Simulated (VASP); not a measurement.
The system is Tb3YPb.

```
Tb Y Pb
1.0
     5.15230    0.00000    0.00000
    -2.57615    4.46203    0.00000
     0.00000    0.00000    5.96823
Tb Y Pb
3 1 1
Direct
  0.50000 0.00000 0.50000
  0.00000 0.50000 0.50000
  0.50000 0.50000 0.50000
  0.00000 0.00000 0.50000
  0.00000 0.00000 0.00000
```

The cell was generated, and may not be a known phase.

- Program: VASP 6.6.1
- Task: relaxation of cell and atoms
- Functional: PBE
- Potentials or basis: VASP PAW PBE potentials, release 64 (Tb_3, Y_sv, Pb_d), 4f in core
- Cutoff: 500 eV
- k mesh: 4 × 4 × 3
- Occupations: gaussian, width 0.2 eV
- Spin: no spin polarisation

At the start: pressure 30.0 GPa; volume 27.44 Å³/atom.

Q: Where does the relaxation end?

A: Over 6 steps the energy falls by 1674.9 meV/atom and the volume is 45.09 Å³/atom (+64.3 %); space group P6/mmm (No. 191, to 0.1 Å) before and after.

The path:
```
step  energy change (eV)  largest force (eV/Å)  pressure (GPa)  volume (Å³)
   1              0.0000                0.0000           29.98       137.21
   2             -8.0851                0.0000           -2.03       256.81
   3             -8.3162                0.0000            0.78       217.38
   4             -8.3704                0.0000           -0.29       229.41
   5             -8.3703                0.0000           -0.13       227.35
   6             -8.3747                0.0000            0.05       225.43
```

Final structure:
```
CELL_PARAMETERS angstrom
6.67871 0.00000 0.00000
-3.33936 5.78394 0.00000
0.00000 0.00000 5.83580
ATOMIC_POSITIONS crystal
Tb 0.50000 0.00000 0.50000
Tb 0.00000 0.50000 0.50000
Tb 0.50000 0.50000 0.50000
Y 0.00000 0.00000 0.50000
Pb 0.00000 0.00000 0.00000
```

Caveat: the volume moved by over 15 % at a fixed basis, so the end points are rough.

Time and hardware: the PBE cell relaxation behind this (5 atoms in its input) took 5.8 min (wall time) on one MPI rank of Intel Xeon 6975P-C (Granite Rapids). The command was `mpirun -np 1 vasp_std > vasp.out`. The host was shared with other jobs, which can slow a run.
